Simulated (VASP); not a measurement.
A run of VASP 6.6.1 is set up as follows.

The input POSCAR:

```
HfSi
1.0
   -0.0020475100      2.5973021100      2.5989194200
    2.5974644500     -0.0012307400      2.5981026500
    2.5979301600      2.5969510500     -0.0016964500
Hf Si
1 1
Direct
    0.9944990000      0.9915780000      0.9702030000
    0.5180230000      0.5024560000      0.5467610000
```

The input INCAR.step1:

```
ALGO = Normal
EDIFF = 1E-4
ENCUT = 600
GGA = PE
ISMEAR = -1
LASPH = True
LCHARG = False
LREAL = False
LWAVE = True
NELM = 100
PREC = Accurate
SIGMA = 0.1
```

The input INCAR.step2:

```
ALGO = Normal
EDIFF = 1E-7
EDIFFG = -0.01
ENCUT = 600
IBRION = 2
ISIF = 3
ISMEAR = -1
ISTART = 1
LASPH = True
LCHARG = False
LMIXTAU = True
LREAL = False
LWAVE = False
METAGGA = R2SCAN
NELM = 100
NSW = 60
PREC = Accurate
SIGMA = 0.1
```

The input KPOINTS:

```
k-points
0
Gamma
  6 6 6
```

Potentials or basis: VASP PAW PBE potentials, release 64 (Hf_pv, Si).

Run with:

```console
$ cat potpaw_PBE.64/Hf_pv/POTCAR potpaw_PBE.64/Si/POTCAR > POTCAR
$ cp INCAR.step1 INCAR
$ mpirun -np 1 vasp_std > vasp.out
$ cp INCAR.step2 INCAR
$ mpirun -np 1 vasp_std > vasp.out
```

Question: What does it give for the relaxed volume?

Answer: 19.04 Å³/atom.

Question: What does it give for the band gap on the k mesh?

Answer: Zero (bands 7 and 8 overlap by 0.50 eV).

Forces in eV/Å, atoms in the order of the input:
```
Hf  -0.003  0.002 -0.008
Si   0.003 -0.002  0.008
```

Caveat: the PAW data sets were made with another functional, which shifts forces and pressure a little; spin-orbit coupling is left out, which moves the levels of the heavy elements.

Cost: the r2SCAN cell relaxation behind this (2 atoms in its input) needed 29 min of wall time on one MPI rank of AMD EPYC 9R45 (Zen 5). The host was shared with other jobs.
